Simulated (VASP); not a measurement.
System: InSb, a slab with vacuum.

```
In Sb
1.0
     4.64532    0.00000    0.00000
    -2.32266    4.02297    0.00000
     0.00000    0.00000   19.04911
In Sb
2 2
Direct
  0.33333 0.66667 0.27689
  0.22222 0.11111 0.54854
  0.66667 0.33333 0.23623
  0.55556 0.77778 0.50787
```

This cell differs from its parent crystal: layers slid over each other.

Base run:

```yaml
Program: VASP 6.6.1
Functional: PBE
Dispersion: D3(BJ)
Potentials_or_basis: VASP PAW PBE potentials, release 64 (In_d, Sb)
Cutoff: 400 eV
k_mesh: 6 × 6 × 1
Occupations: gaussian, width 0.05 eV
Spin: no spin polarisation
```

Its results: band gap on the k mesh 0.09 eV; largest force 0.174 eV/Å.

Q: The run is repeated on the same cell with these changes: occupations from gaussian, width 0.05 eV to fermi-dirac, width 0.05 eV. What comes out?

A: Band gap on the k mesh 0.16 eV; largest force 0.184 eV/Å.

Caveats: semilocal functionals underestimate gaps, and a narrow one can read as zero; spin-orbit coupling is left out, which moves the levels of the heavy elements.

A k mesh can miss the band edges.

Of two timed runs behind this (PBE+D3(BJ) single point; inputs of 4 atoms), the shorter needed 2.5 min of wall time and the longer 2.7 min, on one MPI rank of Intel Xeon (Emerald Rapids) or Intel Xeon 8481C. Launch command: `mpirun -np 1 vasp_std > vasp.out`. The hosts were shared with other jobs, which can slow a run.
